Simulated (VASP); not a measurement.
A run of VASP 6.6.1 is set up as follows.

File INCAR:

```
SYSTEM = BP
PREC = Accurate
ENCUT = 420
EDIFF = 1E-6
ISMEAR = 0
SIGMA = 0.05
LREAL = .FALSE.
LASPH = .TRUE.
NELM = 120
ALGO = Normal
ISIF = 2
LWAVE = .FALSE.
LCHARG = .FALSE.
LDIPOL = .TRUE.
IDIPOL = 3
DIPOL = 0.5 0.5 0.377
GGA = PE
IVDW = 12
NBANDS = 16
GGA_COMPAT = .FALSE.
NELMDL = -8
```

Contents of KPOINTS:

```
regular mesh
0
G
  9 9 1
  0 0 0
```

POSCAR

```
BP
1.0
    3.2059829824      0.0000000000      0.0000000000
   -1.6029914912      2.7764627069      0.0000000000
    0.0000000000      0.0000000000     17.5000000000
B P
2 2
Direct
    0.3333333333      0.6666666667      0.2571428571
    0.4444444444      0.5555555556      0.4960000000
    0.6666666667      0.3333333333      0.2571428571
    0.1111111111      0.8888888889      0.4960000000
```

Potentials or basis: VASP PAW PBE potentials, release 64 (B, P).

Command:

```sh
$ cat potpaw_PBE.64/B/POTCAR potpaw_PBE.64/P/POTCAR > POTCAR
$ mpirun -np 1 vasp_std > vasp.out
```

**Question.** What does it give for the band gap on the k mesh?

**Answer.** 0.67 eV.

**Question.** Predict the largest force.

**Answer.** 0.060 eV/Å.

**Question.** What does it give for the dispersion energy per atom?

**Answer.** -0.161 eV.

Forces in eV/Å, atoms in the order of the input:
```
B    0.005 -0.003  0.023
B   -0.005  0.003 -0.023
P    0.003 -0.002  0.060
P   -0.003  0.002 -0.060
```

Caveat: the cell differs from its parent crystal (layers slid over each other); semilocal functionals underestimate gaps, and a narrow one can read as zero.

The PBE+D3(BJ) single point behind this (4 atoms in its input) took 68 s on one MPI rank of Intel Xeon 8481C. The host was shared with other jobs.
